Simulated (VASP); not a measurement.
**MoS2: single point with PBE**

The system is MoS2.

```
Mo S
1.0
     1.58000    0.91221    6.15000
    -1.58000    0.91221    6.15000
     0.00000   -1.82443    6.15000
Mo S
1 2
Direct
  0.00000 0.00000 0.00000
  0.25000 0.25000 0.25000
  0.41700 0.41700 0.41700
```

```json
{
 "Program": "VASP 6.6.1",
 "Task": "single point",
 "Functional": "PBE",
 "Potentials or basis": "VASP PAW PBE potentials, release 64 (Mo_sv, S)",
 "Cutoff": "500 eV",
 "k mesh": "8 × 8 × 8",
 "Occupations": "methfessel-paxton, width 0.1 eV",
 "Spin": "no spin polarisation"
}
```

* Pressure: 5.2 GPa
* Largest force: 0.507 eV/Å
* Band gap on the k mesh: 1.04 eV (least direct gap 2.03 eV)

Forces on the atoms (eV/Å):
```
Mo   0.000  0.000  0.087
S    0.000  0.000 -0.507
S    0.000  0.000  0.420
```

Stress tensor (GPa, compression positive):
```
4.44 0.00 0.00
0.00 4.44 0.00
0.00 0.00 6.77
```

Levels at points of the mesh, in eV from the valence-band top:
```csv
k point,band 9,band 10,band 11,band 12,band 13,band 14,band 15,band 16,band 17,band 18
"(0.00, 0.00, 0.00)",-3.47,-2.34,-2.34,-1.27,-1.17,2.03,2.03,2.45,2.45,5.51
"(0.50, 0.00, 0.00)",-5.07,-4.06,-2.37,-1.67,-1.49,1.59,2.02,3.49,3.50,5.29
"(0.50, 0.50, 0.00)",-4.78,-3.99,-2.93,-1.85,-1.32,1.54,2.14,3.03,3.92,6.02
"(0.50, 0.50, 0.50)",-3.48,-3.48,-2.31,-2.31,0.00,2.12,2.12,2.31,2.31,5.60
```

It took 2 min on 1 thread of Intel Xeon 8481C, with other jobs on the host, peak memory 0.34 GiB.

Caveat: the cell stands under pressure. A k mesh can miss the band edges.
